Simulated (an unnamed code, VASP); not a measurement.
Two plane-wave programs on Cu

```
Cu
1.0
    -1.44279    1.44279    1.37608
     1.44279   -1.44279    1.37608
     1.44279    1.44279   -1.37608
Cu
1
Direct
  0.00000 0.00000 0.00000
```

Alike in both runs: task relaxation of cell and atoms; functional revPBE; k mesh 13 × 13 × 13; occupations fermi-dirac, width 0.05 eV; no spin polarisation.

|  | VASP | unnamed code |
| --- | --- | --- |
| version | VASP 6.6.1 | unnamed code |
| potentials or method | VASP PAW PBE potentials, release 64 (Cu_sv_GW) | unnamed-code PAW |
| plane-wave cutoff (eV) | 820 | 420 |
| valence electrons in the cell | 19 | 19 |

The unnamed code gave:

| Quantity | Value |
| --- | --- |
| gap on the k mesh at the Fermi level, each at its own relaxed structure (eV) | none |
| relaxed volume (Å³/atom) | 12.34 |
| relaxed length of the cell vector where the two differ most in proportion (Å) | 2.523 |

**Question.** Which values does VASP return?

**Answer.** gap on the k mesh at the Fermi level, each at its own relaxed structure (eV): none; relaxed volume (Å³/atom): 12.12; relaxed length of the cell vector where the two differ most in proportion (Å): 2.508.

VASP's potentials were made for PBE, not for revPBE. A gap of «none» marks a metal or a gap that the smearing closes.

Noted on the unnamed code's run: the plane-wave basis is chosen anew once the cell has moved, so the energies of steps on either side of that aren't comparable.

Time and hardware:

- unnamed code: 14 s of wall time on 2 threads of an Arm Neoverse V1, started by `dft run input.yaml --threads 2 --pin off --max-ram 5632MiB --backend cpu --events-out ev --progress --plain --runs-dir out`.

Each time is that of a single run on a shared host, so it is rough. The unnamed code's time covers its whole relaxation, of 10 steps. The unnamed code was a development build. These times show the scale of the cost.
